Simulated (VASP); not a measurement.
Wanted: the native input for a VASP 6.6.1 run.

* Task: single point
* Functional: PBEsol
* Potentials or basis: VASP PAW PBE potentials, release 64 (Se, Ta_pv)
* Cutoff: 400 eV
* k mesh: 12 × 12 × 1
* Occupations: gaussian, width 0.04 eV
* Spin: no spin polarisation
* Dipole correction: yes
* Further INCAR settings: ALGO = Normal; EDIFF = 1e-06; NBANDS = 18; NELMDL = -8

The structure of TaSe2 (r.ap) lies in POSCAR:

```
TaSe2
1.0
    3.3818115583      0.0000000000      0.0000000000
   -1.6909057792      2.9287347203      0.0000000000
    0.0000000000      0.0000000000     25.0200000000
Se Ta
2 1
Direct
    0.6666666667      0.3333333333      0.3048355368
    0.6666666667      0.3333333333      0.4389812274
    0.3333333333      0.6666666667      0.3720941520
```

One way to write it, as run:

INCAR

```
SYSTEM = TaSe2
PREC = Accurate
ENCUT = 400
EDIFF = 1E-6
ISMEAR = 0
SIGMA = 0.04
LREAL = .FALSE.
LASPH = .TRUE.
NELM = 120
ALGO = Normal
ISIF = 2
LWAVE = .FALSE.
LCHARG = .TRUE.
LDIPOL = .TRUE.
IDIPOL = 3
DIPOL = 0.5 0.5 0.372
GGA = PS
LELF = .TRUE.
LVHAR = .TRUE.
LVACPOTAV = .TRUE.
NBANDS = 18
GGA_COMPAT = .FALSE.
NELMDL = -8
```

KPOINTS

```
Automatic mesh
0
G
  12 12 1
  0 0 0
```

Potentials or basis: VASP PAW PBE potentials, release 64 (Se, Ta_pv).

Run with:

```sh
$ cat potpaw_PBE.64/Se/POTCAR potpaw_PBE.64/Ta_pv/POTCAR > POTCAR
$ mpirun -np 1 vasp_std > vasp.out
```

Results of the run:

```
Largest force : 0.118 eV/Å
```

Caveat: the PAW data sets were made with another functional, which shifts forces and pressure a little.

Run time: 66 s on 1 thread of Intel(R) Xeon(R) Platinum 8488C (Sapphire Rapids) (shared host), peak memory 0.32 GiB.
